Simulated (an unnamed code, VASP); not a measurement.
**One calculation of LiH, two programs**

POSCAR

```
LiH
1.0
    0.0000000000      2.0014845000      2.0014845000
    2.0014845000      0.0000000000      2.0014845000
    2.0014845000      2.0014845000      0.0000000000
Li H
1 1
Direct
    0.0000000000      0.0000000000      0.0000000000
    0.5000000000      0.5000000000      0.5000000000
```

The input INCAR.step1:

```
PREC     = Accurate       # precision mode
ENCUT    = 520            # plane-wave cutoff, eV
ISMEAR   = -1             # smearing method
SIGMA    = 0.02           # smearing width, eV
LREAL    = F              # projectors in reciprocal space
LASPH    = T              # aspherical terms in the spheres
NELM     = 100            # most SCF steps
GGA      = PE             # functional
ALGO     = Normal         # electronic algorithm
EDIFF    = 1E-4           # SCF threshold, eV
LWAVE    = T              # write WAVECAR
LCHARG   = F              # write CHGCAR
```

File INCAR.step2:

```
PREC     = Accurate       # precision mode
ENCUT    = 520            # plane-wave cutoff, eV
EDIFF    = 1E-6           # SCF threshold, eV
ISMEAR   = -1             # smearing method
SIGMA    = 0.02           # smearing width, eV
LREAL    = F              # projectors in reciprocal space
LASPH    = T              # aspherical terms in the spheres
NELM     = 100            # most SCF steps
ALGO     = Normal         # electronic algorithm
ISIF     = 2              # what is computed and relaxed
LWAVE    = F              # write WAVECAR
LCHARG   = F              # write CHGCAR
METAGGA  = R2SCAN         # meta-GGA
LMIXTAU  = T            
IBRION   = 2              # ionic algorithm
NSW      = 50             # ionic steps
EDIFFG   = -0.01          # ionic threshold
ISTART   = 1
```

The input KPOINTS:

```
Automatic mesh
0
Gamma
  12 12 12
```

Input for the unnamed code:

```yaml
crystal:
  lattice:
    - [0.0, 2.0014845, 2.0014845]
    - [2.0014845, 0.0, 2.0014845]
    - [2.0014845, 2.0014845, 0.0]
  atoms:
    - { symbol: Li, position: [0.0, 0.0, 0.0] }
    - { symbol: H, position: [0.5, 0.5, 0.5] }
  symmetry: { tolerance: 0.0003 }
hamiltonian:
  xc: r2scan
  pseudopotentials: { kind: paw, paw: { folder: soft_1 } }
basis:
  ecutwfc: 500
magnetization:
  spin_polarized: false
scf:
  occupations: { method: fermi_dirac, width: 0.02 }
kpoints:
  mp_grid: { grid: [12, 12, 12], shift: [0, 0, 0] }
  band_path:
    path:
      - [0.0, 0.0, 0.0]
      - [0.5, 0.0, 0.5]
      - [0.625, 0.25, 0.625]
      - [0.375, 0.375, 0.75]
      - [0.0, 0.0, 0.0]
      - [0.5, 0.5, 0.5]
      - [0.5, 0.25, 0.75]
      - [0.5, 0.0, 0.5]
    npoints: 10
output:
  forces: true
  stress: true
  eigenvalues: true
  write_potential: true
  elf: true
  volumetric_format: npy
  dos: { e_range: [-12, 8], de: 0.05 }
relax:
  max_steps: 30
```

Alike in both runs: task relaxation of the atoms; functional r2SCAN; k mesh 12 × 12 × 12; occupations fermi-dirac, width 0.02 eV; no spin polarisation.

```csv
,VASP,unnamed code
version,VASP 6.6.1,unnamed code
potentials or method,"VASP PAW PBE potentials, release 64 (Li_sv, H)",PAW plane waves
plane-wave cutoff (eV),520,500
valence electrons in the cell,4,4
```

The unnamed code gave:

* gap on the k mesh at the Fermi level, each at its own relaxed structure (eV): 3.63

Estimate VASP's values.

gap on the k mesh at the Fermi level, each at its own relaxed structure (eV): 3.58.

VASP's potentials were made for PBE, not for r2SCAN. The unnamed code's warnings: stress scf threshold loose.

Noted on VASP's run: the cutoff is under 1.25 times that of the potentials, so the pressure is a little rough; the relaxation stopped at its first step, so nothing moved.

Time and hardware:

|  | unnamed code | VASP |
| --- | --- | --- |
| wall time | 2.2 s | not given |
| run on | 2 threads | 1 core |
| processor | Arm Neoverse V1 | virtual AMD Turin |
| launch command | `dft run input.yaml --threads 2 --pin off --max-ram 5632MiB --backend cpu --events-out ev --progress --plain --runs-dir out` | `mpirun -np 1 vasp_std > vasp.out` |

Each time is that of a single run on a host shared with other jobs, which can slow it. The unnamed code's time covers its whole relaxation. The unnamed code was a development build.
